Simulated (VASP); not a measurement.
# Ta2NbO4 (P6/mmm) in VASP: single point with PBE

Aim: the single point of Ta2NbO4 with PBE.

All numbers are computed with VASP 6.6.1; they aren't measurements. Logs are shortened: lines on timing, memory, paths and dates and some standing lists are left out, and cuts for length are marked.

## 1. The cell of the first run

It takes space group P6/mmm (No. 191, hexagonal). The conventional cell has a = 4.410 Å, b = 4.410 Å, c = 6.191 Å, α = 90.00°, β = 90.00°, γ = 120.00°. Within 2.6 Å of Ta (site symmetry -6m2) lie 2 O at 1.91 Å and 3 Ta at 2.55 Å. Nb (site symmetry 6/mmm) has 12 O at 2.81 Å within 3.7 Å. O (site symmetry 3m) has 1 Ta at 1.91 Å and 4 O at 2.36 to 2.55 Å within 2.6 Å.

The cell was generated, and may not be a known phase.

## 2. Single point, PBE

File INCAR:

```
ALGO     = Normal         # electronic algorithm
EDIFF    = 1E-6           # SCF threshold, eV
ENCUT    = 600            # plane-wave cutoff, eV
GGA      = PE             # functional
GGA_COMPAT= F            
ISIF     = 2              # what is computed and relaxed
ISMEAR   = 0              # smearing method
LASPH    = T              # aspherical terms in the spheres
LCHARG   = T              # write CHGCAR
LELF     = T              # ELF
LREAL    = F              # projectors in reciprocal space
LVHAR    = T            
LWAVE    = F              # write WAVECAR
NBANDS   = 38             # bands
NELM     = 120            # most SCF steps
PREC     = Accurate       # precision mode
SIGMA    = 0.2            # smearing width, eV
```

File KPOINTS:

```
k-points
0
Gamma
  5 5 2
```

File POSCAR:

```
Ta2NbO4
1.0
    4.4095128077     -0.0000000035      0.0000000000
   -2.2047564008      3.8187501115      0.0000000000
    0.0000000000      0.0000000000      6.1907792916
Ta Nb O
2 1 4
Direct
    0.3333333333      0.6666666667      0.0000000000
    0.6666666667      0.3333333333      0.0000000000
    0.0000000000      0.0000000000      0.5000000000
    0.3333333333      0.6666666667      0.6908416154
    0.6666666667      0.3333333333      0.6908416154
    0.6666666667      0.3333333333      0.3091583846
    0.3333333333      0.6666666667      0.3091583846
```

Potentials or basis: VASP PAW PBE potentials, release 64 (Ta_pv, Nb_sv, O).

The run is started by

```console
$ cat potpaw_PBE.64/Ta_pv/POTCAR potpaw_PBE.64/Nb_sv/POTCAR potpaw_PBE.64/O/POTCAR > POTCAR
$ mpirun -np 1 vasp_std > vasp.out
```

OUTCAR:

```text
EDIFF = 1E-6
   ENCUT = 600
   GGA = PE
   ISIF = 2
   ISMEAR = 0
   LASPH = T
   LREAL = F
   NELM = 120
   PREC = Accurate

 ion  position               nearest neighbor table
   1  0.333  0.667  0.000-   4 1.91   7 1.91   2 2.55   2 2.55   2 2.55
   2  0.667  0.333  0.000-   5 1.91   6 1.91   1 2.55   1 2.55   1 2.55
   3  0.000  0.000  0.500-
   4  0.333  0.667  0.691-   1 1.91
   5  0.667  0.333  0.691-   2 1.91
   6  0.667  0.333  0.309-   2 1.91
   7  0.333  0.667  0.309-   1 1.91

  LATTYP: Found a hexagonal cell.
 ALAT       =     4.4095128077
 C/A-ratio  =     1.4039599297

  Lattice vectors:

 A1 = (   4.4095128077,  -0.0000000035,   0.0000000000)
 A2 = (  -2.2047564008,   3.8187501115,   0.0000000000)
 A3 = (   0.0000000000,   0.0000000000,   6.1907792916)

Analysis of symmetry for initial positions (statically):
=====================================================================
 Subroutine PRICEL returns:
 Original cell was already a primitive cell.

 Routine SETGRP: Setting up the symmetry group for a
 hexagonal supercell.

 Subroutine GETGRP returns: Found 24 space group operations
 (whereof 24 operations were pure point group operations)
 out of a pool of 24 trial point group operations.

The static configuration has the point symmetry D_6h.

Analysis of symmetry for dynamics (positions and initial velocities):
=====================================================================
 Subroutine PRICEL returns:
 Original cell was already a primitive cell.

 Routine SETGRP: Setting up the symmetry group for a
 hexagonal supercell.

 Subroutine GETGRP returns: Found 24 space group operations
 (whereof 24 operations were pure point group operations)
 out of a pool of 24 trial point group operations.

The dynamic configuration has the point symmetry D_6h.

 Subroutine INISYM returns: Found 24 space group operations
 (whereof 24 operations are pure point group operations),
 and found     1 'primitive' translations

----------------------------------------------------------------------------------------

                                     Primitive cell

[... 83 lines left out ...]
   ENCUT  =  600.0 eV  44.10 Ry    6.64 a.u.   8.81  8.81 12.36*2*pi/ulx,y,z
   NELM   =    120;   NELMIN=  2; NELMDL= -5     # of ELM steps
   EDIFF  = 0.1E-05   stopping-criterion for ELM
   LREAL  =      F    real-space projection
   EDIFFG = 0.1E-04   stopping-criterion for IOM
   NSW    =      0    number of steps for IOM
   IBRION =     -1    ionic relax: 0-MD 1-quasi-New 2-CG
   NFREE  =      0    steps in history (QN), initial steepest desc. (CG)
   ISIF   =      2    stress and relaxation
   ISYM   =      2    0-nonsym 1-usesym 2-fastsym
   POTIM  = 0.5000    time-step for ionic-motion
   TEBEG  =    0.0;   TEEND  =   0.0 temperature during run
   PSTRESS=    0.0 pullay stress
   NELECT =      59.0000    total number of electrons
   NUPDOWN=      -1.0000    fix difference up-down
   EMIN   =  10.00;   EMAX   =-10.00  energy-range for DOS
   EFERMI =   0.00;   METHOD = LEGACY
   ISMEAR =     0;   SIGMA  =   0.20  broadening in eV -4-tet -1-fermi 0-gaus
   EFERMI_NEDOS =   21; number of points for ismear=-14 and -15
   IALGO  =     38    algorithm
   IMIX   =      4    mixing-type and parameters
     AMIX     =   0.40;   BMIX     =  1.00
     AMIX_MAG =   1.60;   BMIX_MAG =  1.00
  volume/ion in A,a.u.               =      14.89       100.50
  Fermi-wavevector in a.u.,A,eV,Ry     =   1.354170  2.559010 24.950034  1.833776
  Thomas-Fermi vector in A             =   2.481364
   LORBIT       =      0    0 simple, 1 ext, 2 COOP (PROOUT), +10 PAW based schemes
   GGA     = PE    functional components
   LHFCALC =     F    Hartree Fock is set to
   AEXX    =    0.0000 exact exchange contribution
   IVDW    =     0    specifies the selected vdW correction
   LEPSILON=     F    determine dielectric tensor
   LRPA    =     F    only Hartree local field effects (RPA)
 non-spin polarized calculation
 Gauss-broadening in eV      SIGMA  =   0.20
  energy-cutoff  :      600.00
  volume of cell :      104.25
 maximum number of plane-waves:      3502
 NGX is ok and might be reduce to    36

 number of electron      58.9999990 magnetization

 Free energy of the ion-electron system (eV)
  ---------------------------------------------------
  ext. energy  EPLUGINS =         0.00000000
  ---------------------------------------------------
  free energy    TOTEN  =       -55.33571093 eV

  energy without entropy =      -55.23536627  energy(sigma->0) =      -55.28553860

 E-fermi :   4.1708     XC(G=0): -10.9491

 val. band max:        4.1675408719   @ k =   0.2000   0.0000   0.5000
 cond. band min:       4.2348372619   @ k =   0.2000   0.0000   0.5000
 fundamental gap:      0.0672963900
 Fermi energy:         4.1707765672

 k-point     1 :       0.0000    0.0000    0.0000
  band No.  band energies     occupation
      1     -53.0595      2.00000
      2     -30.2810      2.00000
      3     -30.2810      2.00000
      4     -30.0241      2.00000
      5     -29.6171      2.00000
      6     -29.0504      2.00000
[... 399 lines left out ...]
     37       7.0610      0.00000
     38       8.1256      0.00000

------------------------ aborting loop because EDIFF is reached ----------------------------------------

  FORCE on cell =-STRESS in cart. coord.  units (eV):
  Direction    XX          YY          ZZ          XY          YZ          ZX
  --------------------------------------------------------------------------------------
  -------------------------------------------------------------------------------------
  Total        0.0618866      0.0618866      0.8749903      0.0000000      0.0000000     -0.0000000
  in kB        0.9511521      0.9511521     13.4479672      0.0000000      0.0000000     -0.0000000
  external PRESSURE =       5.1167571 kB  Pullay stress =       0.0000000 kB

 VOLUME and BASIS-vectors are now :
 -----------------------------------------------------------------------------
  energy-cutoff  :      600.00
  volume of cell :      104.25
      direct lattice vectors                 reciprocal lattice vectors
     4.409512808 -0.000000003  0.000000000     0.226782423  0.130932893  0.000000000
    -2.204756401  3.818750111  0.000000000     0.000000000  0.261865786  0.000000000
     0.000000000  0.000000000  6.190779292     0.000000000  0.000000000  0.161530553

 POSITION                                       TOTAL-FORCE (eV/Angst)
 -----------------------------------------------------------------------------------
      0.00000      2.54583      0.00000        -0.000000     -0.000000      0.000000
      2.20476      1.27292      0.00000         0.000000      0.000000      0.000000
      0.00000      0.00000      3.09539        -0.000000     -0.000000      0.000000
      0.00000      2.54583      4.27685         0.000000      0.000000     -0.124220
      2.20476      1.27292      4.27685        -0.000000     -0.000000     -0.124220
      2.20476      1.27292      1.91393        -0.000000     -0.000000      0.124220
      0.00000      2.54583      1.91393         0.000000     -0.000000      0.124220
 -----------------------------------------------------------------------------------
    total drift:                               -0.000000      0.000000      0.000000

  FREE ENERGIE OF THE ION-ELECTRON SYSTEM (eV)
  ---------------------------------------------------
  free  energy   TOTEN  =       -55.3357109269 eV

  energy  without entropy=      -55.2353662691  energy(sigma->0) =      -55.28553860
```

Wall time 94 s (1 thread of Intel Xeon 8481C, shared host); peak memory 0.26 GiB.

What came out:

```yaml
Free_energy: -55.3357 eV
Pressure: 0.5 GPa
Largest_force: 0.124 eV/Å
Band_gap_on_the_k_mesh: zero (an odd number of electrons rules out a gap without spin polarisation)
```

Forces on the atoms (eV/Å):
```
Ta   0.000  0.000  0.000
Ta   0.000  0.000  0.000
Nb   0.000  0.000  0.000
O    0.000  0.000 -0.124
O    0.000  0.000 -0.124
O    0.000  0.000  0.124
O    0.000  0.000  0.124
```

Caveat: the k points lie up to 0.51 Å⁻¹ apart, too coarse for converged energies and pressures of a metal; spin-orbit coupling is left out, which moves the levels of the heavy elements; an odd number of electrons without spin polarisation forces a metal; a magnetic or distorted state may lie lower.

The gap in the log of VASP goes by the Fermi energy; the results here count the filled bands.